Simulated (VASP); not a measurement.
Wanted: the native input for a VASP 6.6.1 run.

* Task: single point
* Functional: PBE
* Potentials or basis: VASP PAW PBE potentials, release 64 (Sr_sv, Sm, Br)
* Cutoff: 690 eV
* k mesh: 6 × 6 × 2
* Occupations: gaussian, width 0.1 eV
* Spin: no spin polarisation
* Dipole correction: no
* Second try: not_converged
* Further INCAR settings: ALGO = All; EDIFF = 1e-06; NBANDS = 36

The structure of SrSmBr4 lies in POSCAR:

```
SrSmBr4
1.0
    3.7235923737      0.0000000000      0.0000000000
    0.0000000000      3.7235923737      0.0000000000
    0.0000000000      0.0000000000     13.9161336064
Sr Sm Br
1 1 4
Direct
    0.5000000000      0.5000000000      0.5000000000
    0.0000000000      0.0000000000      0.0000000000
    0.0000000000      0.0000000000      0.6259263044
    0.5000000000      0.5000000000      0.1212333927
    0.5000000000      0.5000000000      0.8787666073
    0.0000000000      0.0000000000      0.3740736956
```

The cell was generated, and may not be a known phase.

The input as run:

INCAR

```
  PREC = Accurate
  ENCUT = 690
  EDIFF = 1E-6
  ISMEAR = 0
  SIGMA = 0.1
  LREAL = F
  LASPH = T
  NELM = 300
  ALGO = All
  ISIF = 2
  LWAVE = F
  LCHARG = F
  GGA = PE
  NBANDS = 36
  GGA_COMPAT = F
  LMAXMIX = 6
  ISEARCH = 1
  KPAR = 4
```

KPOINTS

```
Automatic mesh
0
Gamma
  6 6 2
```

Potentials or basis: VASP PAW PBE potentials, release 64 (Sr_sv, Sm, Br).

Command:

```console
$ cat potpaw_PBE.64/Sr_sv/POTCAR potpaw_PBE.64/Sm/POTCAR potpaw_PBE.64/Br/POTCAR > POTCAR
$ mpirun -np 4 vasp_std > vasp.out
```

Results of the run:

| Item | Value |
| --- | --- |
| Pressure | 1.0 GPa |
| Largest force | 0.056 eV/Å |
| Band gap on the k mesh | zero (bands 27 and 28 overlap by 0.12 eV) |

Caveat: spin-orbit coupling is left out, which moves the levels of the heavy elements; the run has no spin polarisation; semilocal functionals describe open f shells poorly, which spoils levels, moments and volumes.

Wall time 3.8 min on 4 MPI ranks on Intel(R) Xeon(R) Platinum 8259CL CPU @ 2.50GHz (Skylake/Cascade Lake), with other jobs on the host, peak memory 0.68 GiB a rank.
